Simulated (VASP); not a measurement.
# Au (Pmmn) in VASP: a series of runs

The runs below take Au through single point, with PBEsol.

Everything below comes from runs of VASP 6.6.1. Logs are shortened: lines on timing, memory, paths and dates and some standing lists are left out, and cuts for length are marked.

### 1 The cell of the first run

Symmetry: Pmmn, No. 59, orthorhombic system. Conventional cell: a = 2.893 Å, b = 4.091 Å, c = 2.893 Å, α = 90.00°, β = 90.00°, γ = 90.00°. Au (site symmetry mm2) has 12 Au at 2.71 to 3.11 Å within 3.6 Å.

### 2 Single point, PBEsol (atoms displaced along a vibrational mode)

INCAR

```
SYSTEM = Au
PREC = Accurate
ENCUT = 520
EDIFF = 1E-6
ISMEAR = 0
SIGMA = 0.15
LREAL = .False.
LASPH = .True.
NELM = 80
ALGO = Fast
ISIF = 2
LWAVE = .False.
LCHARG = .False.
GGA = PS
NBANDS = 18
```

KPOINTS

```
regular mesh
0
Gamma
  16 16 12
  0 0 0
```

POSCAR

```
Au
1.0
    0.0000000000     -2.0455000000     -2.0455000000
    0.0000000000      2.0455000000     -2.0455000000
    4.0910000000      0.0000000000      0.0000000000
Au
2
Direct
    0.5691377933      0.5000000000      0.5000000000
   -0.0691377933      0.0000000000      0.0000000000
```

Potentials or basis: VASP PAW PBE potentials, release 64 (Au).

Command:

```console
> cat potpaw_PBE.64/Au/POTCAR > POTCAR
> mpirun -np 1 vasp_std > vasp.out
```

OUTCAR:

```text
SYSTEM = Au
   PREC = Accurate
   ENCUT = 520
   EDIFF = 1E-6
   ISMEAR = 0
   LREAL = .False.
   LASPH = .True.
   NELM = 80
   ISIF = 2
   GGA = PS

 ion  position               nearest neighbor table
   1  0.569  0.500  0.500-   2 2.71   2 2.71   2 2.71   2 2.71   2 3.11   2 3.11   2 3.11   2 3.11

   2  0.931  0.000  0.000-   1 2.71   1 2.71   1 2.71   1 2.71   1 3.11   1 3.11   1 3.11   1 3.11

  LATTYP: Found a simple tetragonal cell.
 ALAT       =     2.8927738418
 C/A-ratio  =     1.4142135624

  Lattice vectors:

 A1 = (   0.0000000000,  -2.0455000000,  -2.0455000000)
 A2 = (   0.0000000000,   2.0455000000,  -2.0455000000)
 A3 = (   4.0910000000,   0.0000000000,   0.0000000000)

Analysis of symmetry for initial positions (statically):
=====================================================================
 Subroutine PRICEL returns:
 Original cell was already a primitive cell.

 Routine SETGRP: Setting up the symmetry group for a
 simple tetragonal supercell.

 Subroutine GETGRP returns: Found  8 space group operations
 (whereof  4 operations were pure point group operations)
 out of a pool of 16 trial point group operations.

The static configuration has the point symmetry C_2v.
 The point group associated with its full space group is D_2h.

Analysis of symmetry for dynamics (positions and initial velocities):
=====================================================================
 Subroutine PRICEL returns:
 Original cell was already a primitive cell.

 Routine SETGRP: Setting up the symmetry group for a
 simple tetragonal supercell.

 Subroutine GETGRP returns: Found  8 space group operations
 (whereof  4 operations were pure point group operations)
 out of a pool of 16 trial point group operations.

The dynamic configuration has the point symmetry C_2v.
 The point group associated with its full space group is D_2h.

 Subroutine INISYM returns: Found  8 space group operations
 (whereof  4 operations are pure point group operations),
 and found     1 'primitive' translations

----------------------------------------------------------------------------------------

                                     Primitive cell

  volume of cell :      34.2341

  direct lattice vectors                    reciprocal lattice vectors
     0.000000000 -2.045500000 -2.045500000     0.000000000 -0.244439012 -0.244439012
     0.000000000  2.045500000 -2.045500000     0.000000000  0.244439012 -0.244439012
     4.091000000  0.000000000  0.000000000     0.244439012  0.000000000  0.000000000
[... 84 lines left out ...]
   EDIFF  = 0.1E-05   stopping-criterion for ELM
   LREAL  =      F    real-space projection
   EDIFFG = 0.1E-04   stopping-criterion for IOM
   NSW    =      0    number of steps for IOM
   IBRION =     -1    ionic relax: 0-MD 1-quasi-New 2-CG
   NFREE  =      0    steps in history (QN), initial steepest desc. (CG)
   ISIF   =      2    stress and relaxation
   ISYM   =      2    0-nonsym 1-usesym 2-fastsym
   POTIM  = 0.5000    time-step for ionic-motion
   TEBEG  =    0.0;   TEEND  =   0.0 temperature during run
   PSTRESS=    0.0 pullay stress
   NELECT =      22.0000    total number of electrons
   NUPDOWN=      -1.0000    fix difference up-down
   EMIN   =  10.00;   EMAX   =-10.00  energy-range for DOS
   EFERMI =   0.00;   METHOD = LEGACY
   ISMEAR =     0;   SIGMA  =   0.15  broadening in eV -4-tet -1-fermi 0-gaus
   EFERMI_NEDOS =   21; number of points for ismear=-14 and -15
   IALGO  =     68    algorithm
   IMIX   =      4    mixing-type and parameters
     AMIX     =   0.40;   BMIX     =  1.00
     AMIX_MAG =   1.60;   BMIX_MAG =  1.00
  volume/ion in A,a.u.               =      17.12       115.51
  Fermi-wavevector in a.u.,A,eV,Ry     =   1.412742  2.669696 27.155058  1.995840
  Thomas-Fermi vector in A             =   2.534459
   LORBIT       =      0    0 simple, 1 ext, 2 COOP (PROOUT), +10 PAW based schemes
   GGA     = PS    functional components
   LHFCALC =     F    Hartree Fock is set to
   AEXX    =    0.0000 exact exchange contribution
   IVDW    =     0    specifies the selected vdW correction
   LEPSILON=     F    determine dielectric tensor
   LRPA    =     F    only Hartree local field effects (RPA)
 non-spin polarized calculation
 RMM-DIIS sequential band-by-band and
 Gauss-broadening in eV      SIGMA  =   0.15
  energy-cutoff  :      520.00
  volume of cell :       34.23
 maximum number of plane-waves:       937
 NGX is ok and might be reduce to    24

 number of electron      21.9999996 magnetization

 Free energy of the ion-electron system (eV)
  ---------------------------------------------------
  ext. energy  EPLUGINS =         0.00000000
  ---------------------------------------------------
  free energy    TOTEN  =        -7.65535075 eV

  energy without entropy =       -7.64887074  energy(sigma->0) =       -7.65211075

 E-fermi :   9.2128     XC(G=0): -12.8343

 val. band max:        9.2108095004   @ k =  -0.1250   0.4375   0.5000
 cond. band min:       9.2328539165   @ k =   0.5000   0.1250   0.2500
 fundamental gap:      0.0220444161
 Fermi energy:         9.2127729939

 k-point     1 :       0.0000    0.0000    0.0000
  band No.  band energies     occupation
      1      -0.6804      2.00000
      2       2.0605      2.00000
      3       2.6796      2.00000
      4       4.1838      2.00000
      5       4.2423      2.00000
      6       4.9111      2.00000
[... 481 lines left out ...]
      5       4.3744      2.00000
      6       4.6458      2.00000
[... 10 lines left out ...]
     17      24.2542      0.00000
     18      26.0700      0.00000

 [... further k-points ...]

------------------------ aborting loop because EDIFF is reached ----------------------------------------

  FORCE on cell =-STRESS in cart. coord.  units (eV):
  Direction    XX          YY          ZZ          XY          YZ          ZX
  --------------------------------------------------------------------------------------
  -------------------------------------------------------------------------------------
  Total        2.0365894      0.3030948      0.3030948      0.0000000     -0.8183570      0.0000000
  in kB       95.3137650     14.1850430     14.1850430      0.0000000    -38.2996621      0.0000000
  external PRESSURE =      41.2279504 kB  Pullay stress =       0.0000000 kB

 VOLUME and BASIS-vectors are now :
 -----------------------------------------------------------------------------
  energy-cutoff  :      520.00
  volume of cell :       34.23
      direct lattice vectors                 reciprocal lattice vectors
     0.000000000 -2.045500000 -2.045500000     0.000000000 -0.244439012 -0.244439012
     0.000000000  2.045500000 -2.045500000     0.000000000  0.244439012 -0.244439012
     4.091000000  0.000000000  0.000000000     0.244439012  0.000000000  0.000000000

 POSITION                                       TOTAL-FORCE (eV/Angst)
 -----------------------------------------------------------------------------------
      2.04550     -0.14142     -2.18692         0.000000      0.644662      0.644662
      0.00000     -1.90408     -1.90408         0.000000     -0.644662     -0.644662
 -----------------------------------------------------------------------------------
    total drift:                               -0.000000      0.000000     -0.000000

  FREE ENERGIE OF THE ION-ELECTRON SYSTEM (eV)
  ---------------------------------------------------
  free  energy   TOTEN  =        -7.6553507546 eV

  energy  without entropy=       -7.6488707417  energy(sigma->0) =       -7.65211075
```

stdout:

```text
POSCAR found type information on POSCAR Au
 POSCAR found :  1 types and       2 ions
 scaLAPACK will be used
 -----------------------------------------------------------------------------
|                                                                             |
|                                                                             |
|     You enforced a specific xc type in the INCAR file but a different       |
|     I HOPE YOU KNOW WHAT YOU ARE DOING!                                     |
|                                                                             |
 -----------------------------------------------------------------------------

 LDA part: xc-table for (Slater+PW92), standard interpolation
 POSCAR, INCAR and KPOINTS ok, starting setup
 FFT: planning ... GRIDC
 FFT: planning ... GRID_SOFT
 FFT: planning ... GRID
 WAVECAR not read
 entering main loop
```

Run time: 98 s. Hardware: 1 thread of Intel Xeon 6975P-C (Granite Rapids), shared host; peak memory 0.37 GiB.

What came out:

```yaml
Free_energy: -7.6554 eV
Pressure: 4.1 GPa
Largest_force: 0.912 eV/Å
Band_gap_on_the_k_mesh: zero (bands 11 and 12 overlap by 6.79 eV)
```

Forces in eV/Å, atoms in the order of the input:
```
Au   0.000  0.645  0.645
Au   0.000 -0.645 -0.645
```

Levels at points of the mesh, in eV from the Fermi level:
```
           k point  band 8  band 9  band 10  band 11  band 12  band 13  band 14  band 15
(0.00, 0.00, 0.00)   -3.00   -2.26    -2.20    -1.39     1.02     5.76     9.98    11.11
(0.50, 0.00, 0.00)   -3.88   -3.61    -2.07    -0.79     0.21     7.48     8.25     9.61
(0.00, 0.50, 0.00)   -3.23   -2.79    -2.79    -0.32    -0.32     8.49     8.49    10.25
(0.50, 0.50, 0.00)   -1.86   -1.65    -1.65     1.33     1.33     5.51     5.51    10.30
(0.00, 0.00, 0.50)   -3.79   -2.72    -2.72    -2.33    -2.33    12.77    12.77    14.74
(0.50, 0.00, 0.50)   -2.29   -2.06    -2.06    -0.58    -0.58     2.86     2.86    14.21
(0.00, 0.50, 0.50)   -2.50   -1.93    -1.93    -0.97    -0.97     3.16     3.16    14.83
(0.50, 0.50, 0.50)   -2.86   -1.66    -1.66     4.46     4.46     5.43     5.43     6.63
```

Caveat: the cell differs from its parent crystal (atoms displaced along a vibrational mode); the stress differs along the axes, from 1 to 10 GPa; the PAW data sets were made with another functional, which shifts forces and pressure a little; spin-orbit coupling is left out, which moves the levels of the heavy elements.

(Continued in part 2 of 2.)

The gap in the log of VASP goes by the Fermi energy; the results here count the filled bands.